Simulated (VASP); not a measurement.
Wanted: the native input for a VASP 6.6.1 run.

| Item | Value |
| --- | --- |
| Task | single point |
| Functional | PBE |
| Potentials or basis | VASP PAW PBE potentials, release 64 (Ti_sv, S, Fe, O) |
| Cutoff | 520 eV |
| k mesh | 6 × 6 × 3 |
| Occupations | methfessel-paxton, width 0.1388 eV |
| Spin | collinear spin, antiferromagnetic start |
| Starting moments | [1.0, -1.0, 0.0, 0.0, 4.0, -4.0, 0.0, 0.0] μB |
| Hubbard terms | Fe d U = 5.94 eV, Ti d U = 1.75 eV |
| Dipole correction | no |
| Further INCAR settings | ALGO = Normal; EDIFF = 1e-07; NBANDS = 46 |

The structure of TiFeSO lies in POSCAR:

```
TiFeSO
1.0
    4.1042819944      0.0000000000      0.0000000000
    0.0000000000      4.1042819944      0.0000000000
    0.0000000000      0.0000000000     10.6417258329
Ti S Fe O
2 2 2 2
Direct
    0.7500000000      0.2500000000      0.5000000000
    0.2500000000      0.7500000000      0.5000000000
    0.2500000000      0.2500000000      0.3804283395
    0.7500000000      0.7500000000      0.6195716605
    0.2500000000      0.7500000000      0.0000000000
    0.7500000000      0.2500000000      0.0000000000
    0.2500000000      0.2500000000      0.9937738651
    0.7500000000      0.7500000000      0.0062261349
```

The input as run:

INCAR

```
PREC     = Accurate       # precision mode
ENCUT    = 520            # plane-wave cutoff, eV
EDIFF    = 1E-7           # SCF threshold, eV
ISMEAR   = 1              # smearing method
SIGMA    = 0.1388         # smearing width, eV
LREAL    = False          # projectors in reciprocal space
LASPH    = True           # aspherical terms in the spheres
NELM     = 150            # most SCF steps
ALGO     = Normal         # electronic algorithm
ISIF     = 2              # what is computed and relaxed
LWAVE    = False          # write WAVECAR
LCHARG   = False          # write CHGCAR
ISPIN    = 2              # spin polarisation
MAGMOM   = 1 -1 0 0 4 -4 0 0 # initial moments
LORBIT   = 11             # projections on sites
LMAXMIX  = 4              # l up to which the mixer works
LDAU     = True           # DFT+U
LDAUTYPE = 2            
LDAUL    = 2 -1 2 -1      # shell
LDAUU    = 1.75 0 5.94 0  # U, eV
LDAUJ    = 0 0 0 0      
LDAUPRINT= 1            
GGA      = PE             # functional
NBANDS   = 46             # bands
```

KPOINTS

```
Automatic mesh
0
Gamma
  6 6 3
```

Potentials or basis: VASP PAW PBE potentials, release 64 (Ti_sv, S, Fe, O).

Command:

```sh
$ cat potpaw_PBE.64/Ti_sv/POTCAR potpaw_PBE.64/S/POTCAR potpaw_PBE.64/Fe/POTCAR potpaw_PBE.64/O/POTCAR > POTCAR
$ mpirun -np 1 vasp_std > vasp.out
```

It gave:

* Pressure: -1.2 GPa
* Largest force: 0.052 eV/Å
* Band gap on the k mesh: zero (filled and empty bands overlap)
* Net moment: 0.00 μB per cell
* Site moments: Ti +0.00, -0.00; S +0.00; Fe +3.83, -3.83; O +0.00 μB
* Valence electrons inside the program's atomic spheres: Ti 10.26; S 3.75; Fe 6.78; O 5.01

It took 7.1 min on 1 thread of Intel Xeon 8481C, on a shared host, peak memory 0.49 GiB.
